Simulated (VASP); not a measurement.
**Ag: single point with PBE**

The system is Ag.

```
Ag
1.0
     0.00000    2.07376    2.07376
     2.07376    0.00000    2.07376
     2.07376    2.07376    0.00000
Ag
1
Cartesian
  0.0000 0.0000 0.0000
```

| Quantity | Value |
| --- | --- |
| Program | VASP 6.6.1 |
| Task | single point |
| Functional | PBE |
| Potentials or basis | VASP PAW PBE potentials, release 64 (Ag) |
| Cutoff | 500 eV |
| k mesh | 13 × 13 × 13 |
| Occupations | fermi-dirac, width 0.1 eV |
| Spin | no spin polarisation |

```yaml
Pressure: -0.1 GPa
Band_gap_on_the_k_mesh: zero (an odd number of electrons rules out a gap without spin polarisation)
```

Levels at points of the mesh, in eV from the Fermi level:
```
           k point  band 3  band 4  band 5  band 6  band 7  band 8  band 9  band 10
(0.00, 0.00, 0.00)   -4.80   -4.80   -3.85   -3.85   15.77   19.08   19.08    19.08
```

Wall time 11 s on 1 thread of Intel Xeon 8481C (shared host), peak memory 0.15 GiB.
